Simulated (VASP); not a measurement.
# Ag in VASP: single point with PBE

Aim: the single point of Ag with PBE.

Program: VASP 6.6.1. These are calculated values, not measurements. Logs are shortened: lines on timing, memory, paths and dates and some standing lists are left out, and cuts for length are marked.

## 1. The cell of the first run

The cell holds a sublattice, 1 atom: a = 4.004 Å, b = 4.004 Å, c = 4.004 Å, α = 90.00°, β = 90.00°, γ = 90.00°.

## 2. Single point, PBE

Input file INCAR:

```
SYSTEM = Ag
ALGO     = Normal         ! electronic algorithm
EDIFF    = 1E-6           ! SCF threshold, eV
ENCUT    = 400            ! plane-wave cutoff, eV
GGA      = PE             ! functional
GGA_COMPAT= .False.      
ISIF     = 2              ! what is computed and relaxed
ISMEAR   = 0              ! smearing method
LASPH    = .True.         ! aspherical terms in the spheres
LCHARG   = .False.        ! write CHGCAR
LREAL    = .False.        ! projectors in reciprocal space
LWAVE    = .False.        ! write WAVECAR
NBANDS   = 12             ! bands
NELM     = 120            ! most SCF steps
PREC     = Accurate       ! precision mode
SIGMA    = 0.1            ! smearing width, eV
```

Input file KPOINTS:

```
k-points
0
Gamma
  6 6 6
  0 0 0
```

Input file POSCAR:

```
Ag
1.0
    4.0039540000      0.0000000000      0.0000000000
    0.0000000000      4.0039540000      0.0000000000
    0.0000000000      0.0000000000      4.0039540000
Ag
1
Direct
    0.5000000000      0.5000000000      0.5000000000
```

Potentials or basis: VASP PAW PBE potentials, release 64 (Ag).

Command:

```bash
$ cat potpaw_PBE.64/Ag/POTCAR > POTCAR
$ mpirun -np 1 vasp_std > vasp.out
```

OUTCAR:

```text
SYSTEM = Ag
   EDIFF = 1E-6
   ENCUT = 400
   GGA = PE
   ISIF = 2
   ISMEAR = 0
   LASPH = .True.
   LREAL = .False.
   NELM = 120
   PREC = Accurate

 ion  position               nearest neighbor table
   1  0.500  0.500  0.500-

  LATTYP: Found a simple cubic cell.
 ALAT       =     4.0039540000

  Lattice vectors:

 A1 = (   4.0039540000,   0.0000000000,   0.0000000000)
 A2 = (   0.0000000000,   4.0039540000,   0.0000000000)
 A3 = (   0.0000000000,   0.0000000000,   4.0039540000)

Analysis of symmetry for initial positions (statically):
=====================================================================
 Subroutine PRICEL returns:
 Original cell was already a primitive cell.

 Routine SETGRP: Setting up the symmetry group for a
 simple cubic supercell.

 Subroutine GETGRP returns: Found 48 space group operations
 (whereof 48 operations were pure point group operations)
 out of a pool of 48 trial point group operations.

The static configuration has the point symmetry O_h .

Analysis of symmetry for dynamics (positions and initial velocities):
=====================================================================
 Subroutine PRICEL returns:
 Original cell was already a primitive cell.

 Routine SETGRP: Setting up the symmetry group for a
 simple cubic supercell.

 Subroutine GETGRP returns: Found 48 space group operations
 (whereof 48 operations were pure point group operations)
 out of a pool of 48 trial point group operations.

The dynamic configuration has the point symmetry O_h .

 Subroutine INISYM returns: Found 48 space group operations
 (whereof 48 operations are pure point group operations),
 and found     1 'primitive' translations

----------------------------------------------------------------------------------------

                                     Primitive cell

  volume of cell :      64.1900

  direct lattice vectors                    reciprocal lattice vectors
     4.003954000  0.000000000  0.000000000     0.249753119  0.000000000  0.000000000
     0.000000000  4.003954000  0.000000000     0.000000000  0.249753119  0.000000000
     0.000000000  0.000000000  4.003954000     0.000000000  0.000000000  0.249753119

  length of vectors
     4.003954000  4.003954000  4.003954000     0.249753119  0.249753119  0.249753119

  position of ions in fractional coordinates (direct lattice)
     0.500000000  0.500000000  0.500000000

  ion indices of the primitive-cell ions
   primitive index   ion index
                 1           1

----------------------------------------------------------------------------------------

 KPOINTS: k-points

Automatic generation of k-mesh.
 Grid dimensions read from file:
 generate k-points for:    6    6    6

 Generating k-lattice:

  Cartesian coordinates                     Fractional coordinates (reciprocal lattice)
     0.041625520  0.000000000  0.000000000     0.166666667  0.000000000  0.000000000
     0.000000000  0.041625520  0.000000000     0.000000000  0.166666667  0.000000000
     0.000000000  0.000000000  0.041625520     0.000000000  0.000000000  0.166666667

  Length of vectors
     0.041625520  0.041625520  0.041625520

  Shift w.r.t. Gamma in fractional coordinates (k-lattice)
     0.000000000  0.000000000  0.000000000

 Subroutine IBZKPT returns following result:
 ===========================================

 Found     20 irreducible k-points:

 Following reciprocal coordinates:
            Coordinates               Weight
  0.000000  0.000000  0.000000      1.000000
  0.166667  0.000000  0.000000      6.000000
  0.333333  0.000000  0.000000      6.000000
  0.500000  0.000000  0.000000      3.000000
  0.166667  0.166667  0.000000     12.000000
  0.333333  0.166667  0.000000     24.000000
[... 12 lines left out ...]
  0.500000  0.500000  0.333333      6.000000
  0.500000  0.500000  0.500000      1.000000
   k-points           NKPTS =     20   k-points in BZ     NKDIM =     20   number of bands    NBANDS=     12
   number of dos      NEDOS =    301   number of ions     NIONS =      1
   total plane-waves  NPLWV =  21952
   dimension x,y,z NGX =    28 NGY =   28 NGZ =   28
   dimension x,y,z NGXF=    56 NGYF=   56 NGZF=   56
   ions per type =               1
   NGX,Y,Z   is equivalent  to a cutoff of  11.63, 11.63, 11.63 a.u.
   NGXF,Y,Z  is equivalent  to a cutoff of  23.25, 23.25, 23.25 a.u.
 SYSTEM =  Ag
   PREC   = accura    normal or accurate (medium, high low for compatibility)
   ISTART =      0    job   : 0-new  1-cont  2-samecut
   ICHARG =      2    charge: 1-file 2-atom 10-const
   ISPIN  =      1    spin polarized calculation?
   LNONCOLLINEAR =      F non collinear calculations
   LSORBIT =      F    spin-orbit coupling
   LASPH  =      T    aspherical Exc in radial PAW
   ENCUT  =  400.0 eV  29.40 Ry    5.42 a.u.   6.53  6.53  6.53*2*pi/ulx,y,z
   NELM   =    120;   NELMIN=  2; NELMDL= -5     # of ELM steps
   EDIFF  = 0.1E-05   stopping-criterion for ELM
   LREAL  =      F    real-space projection
   EDIFFG = 0.1E-04   stopping-criterion for IOM
   NSW    =      0    number of steps for IOM
   IBRION =     -1    ionic relax: 0-MD 1-quasi-New 2-CG
   NFREE  =      0    steps in history (QN), initial steepest desc. (CG)
   ISIF   =      2    stress and relaxation
   ISYM   =      2    0-nonsym 1-usesym 2-fastsym
   POTIM  = 0.5000    time-step for ionic-motion
   TEBEG  =    0.0;   TEEND  =   0.0 temperature during run
   PSTRESS=    0.0 pullay stress
   NELECT =      11.0000    total number of electrons
   NUPDOWN=      -1.0000    fix difference up-down
   EMIN   =  10.00;   EMAX   =-10.00  energy-range for DOS
   EFERMI =   0.00;   METHOD = LEGACY
   ISMEAR =     0;   SIGMA  =   0.10  broadening in eV -4-tet -1-fermi 0-gaus
   EFERMI_NEDOS =   21; number of points for ismear=-14 and -15
   IALGO  =     38    algorithm
   IMIX   =      4    mixing-type and parameters
     AMIX     =   0.40;   BMIX     =  1.00
     AMIX_MAG =   1.60;   BMIX_MAG =  1.00
  volume/ion in A,a.u.               =      64.19       433.18
  Fermi-wavevector in a.u.,A,eV,Ry     =   0.909320  1.718365 11.250147  0.826862
  Thomas-Fermi vector in A             =   2.033350
   LORBIT       =      0    0 simple, 1 ext, 2 COOP (PROOUT), +10 PAW based schemes
   GGA     = PE    functional components
   LHFCALC =     F    Hartree Fock is set to
   AEXX    =    0.0000 exact exchange contribution
   IVDW    =     0    specifies the selected vdW correction
   LEPSILON=     F    determine dielectric tensor
   LRPA    =     F    only Hartree local field effects (RPA)
 non-spin polarized calculation
 Gauss-broadening in eV      SIGMA  =   0.10
  energy-cutoff  :      400.00
  volume of cell :       64.19
 maximum number of plane-waves:      1189
 NGX is ok and might be reduce to    28
   NGX = 13   NGY = 13   NGZ = 13

 number of electron      10.9999994 magnetization

 Free energy of the ion-electron system (eV)
  ---------------------------------------------------
  ext. energy  EPLUGINS =         0.00000000
  ---------------------------------------------------
  free energy    TOTEN  =        -0.89424073 eV

  energy without entropy =       -0.88998067  energy(sigma->0) =       -0.89211070

 E-fermi :  -1.0683     XC(G=0):  -5.9698

 val. band max:       -1.1603254807   @ k =   0.5000   0.1667   0.0000
 cond. band min:      -0.9542078491   @ k =   0.3333   0.3333   0.1667
 fundamental gap:      0.2061176317
 Fermi energy:        -1.0683420833

 k-point     1 :       0.0000    0.0000    0.0000
  band No.  band energies     occupation
      1      -4.3987      2.00000
      2      -4.3987      2.00000
      3      -4.0696      2.00000
      4      -4.0696      2.00000
      5      -4.0696      2.00000
      6      -3.1708      2.00000
      7       6.3164      0.00000
      8       6.3164      0.00000
      9       6.3164      0.00000
     10       7.9919      0.00000
     11       8.7846      0.00000
     12       8.7846      0.00000

 k-point     2 :       0.1667    0.0000    0.0000
  band No.  band energies     occupation
      1      -4.3923      2.00000
      2      -4.3460      2.00000
      3      -4.0936      2.00000
      4      -4.0936      2.00000
      5      -4.0676      2.00000
      6      -2.9140      2.00000
      7       4.2122      0.00000
      8       6.5857      0.00000
      9       6.5857      0.00000
     10       8.4355      0.00000
     11       8.9834      0.00000
     12      11.0694      0.00000

 k-point     3 :       0.3333    0.0000    0.0000
  band No.  band energies     occupation
      1      -4.3795      2.00000
      2      -4.2567      2.00000
      3      -4.1412      2.00000
      4      -4.1412      2.00000
      5      -4.0633      2.00000
      6      -2.1479      2.00000
      7       1.8388      0.00000
      8       7.2711      0.00000
      9       7.2711      0.00000
     10       9.0793      0.00000
     11       9.5910      0.00000
     12      11.9405      0.00000
[... 226 lines left out ...]
 k-point    19 :       0.5000    0.5000    0.3333
  band No.  band energies     occupation
      1      -4.3032      2.00000
      2      -4.2603      2.00000
      3      -4.2603      2.00000
      4      -4.0467      2.00000
      5      -3.9671      2.00000
      6       1.1644      0.00000
      7       3.0016      0.00000
      8       3.0016      0.00000
      9       4.9213      0.00000
     10       5.7361      0.00000
     11       7.7520      0.00000
     12       7.7520      0.00000

 k-point    20 :       0.5000    0.5000    0.5000
  band No.  band energies     occupation
      1      -4.2947      2.00000
      2      -4.2947      2.00000
      3      -4.2947      2.00000
      4      -3.9654      2.00000
      5      -3.9654      2.00000
      6       1.9433      0.00000
      7       3.4969      0.00000
      8       3.4969      0.00000
      9       3.4969      0.00000
     10       6.8004      0.00000
     11       6.8004      0.00000
     12       6.8004      0.00000

------------------------ aborting loop because EDIFF is reached ----------------------------------------

  FORCE on cell =-STRESS in cart. coord.  units (eV):
  Direction    XX          YY          ZZ          XY          YZ          ZX
  --------------------------------------------------------------------------------------
  -------------------------------------------------------------------------------------
  Total       -1.1786391     -1.1786391     -1.1786391      0.0000000      0.0000000     -0.0000000
  in kB      -29.4187485    -29.4187485    -29.4187485      0.0000000      0.0000000     -0.0000000
  external PRESSURE =     -29.4187485 kB  Pullay stress =       0.0000000 kB

 VOLUME and BASIS-vectors are now :
 -----------------------------------------------------------------------------
  energy-cutoff  :      400.00
  volume of cell :       64.19
      direct lattice vectors                 reciprocal lattice vectors
     4.003954000  0.000000000  0.000000000     0.249753119  0.000000000  0.000000000
     0.000000000  4.003954000  0.000000000     0.000000000  0.249753119  0.000000000
     0.000000000  0.000000000  4.003954000     0.000000000  0.000000000  0.249753119

 POSITION                                       TOTAL-FORCE (eV/Angst)
 -----------------------------------------------------------------------------------
      2.00198      2.00198      2.00198         0.000000      0.000000      0.000000
 -----------------------------------------------------------------------------------
    total drift:                                0.000000      0.000000      0.000000

  FREE ENERGIE OF THE ION-ELECTRON SYSTEM (eV)
  ---------------------------------------------------
  free  energy   TOTEN  =        -0.8942407321 eV

  energy  without entropy=       -0.8899806697  energy(sigma->0) =       -0.89211070
```

Run time: 13 s. Hardware: 1 thread of Intel Xeon Platinum 8259CL at 2.50GHz (Skylake/Cascade Lake), shared host; peak memory 0.15 GiB.

What came out:

```
Free energy : -0.8942 eV
Pressure    : -2.9 GPa
```

Levels at points of the mesh, in eV from the Fermi level:
| k point | band 1 | band 2 | band 3 | band 4 | band 5 | band 6 | band 7 | band 8 | band 9 | band 10 |
| --- | --- | --- | --- | --- | --- | --- | --- | --- | --- | --- |
| (0.00, 0.00, 0.00) | -3.33 | -3.33 | -3.00 | -3.00 | -3.00 | -2.10 | 7.38 | 7.38 | 7.38 | 9.06 |
| (0.50, 0.00, 0.00) | -3.30 | -3.15 | -3.10 | -3.10 | -2.99 | -0.31 | 1.59 | 8.84 | 8.84 | 11.01 |
| (0.50, 0.50, 0.00) | -3.26 | -3.22 | -3.08 | -3.08 | -2.90 | 1.33 | 3.12 | 3.12 | 5.89 | 10.28 |
| (0.50, 0.50, 0.50) | -3.23 | -3.23 | -3.23 | -2.90 | -2.90 | 3.01 | 4.57 | 4.57 | 4.57 | 7.87 |
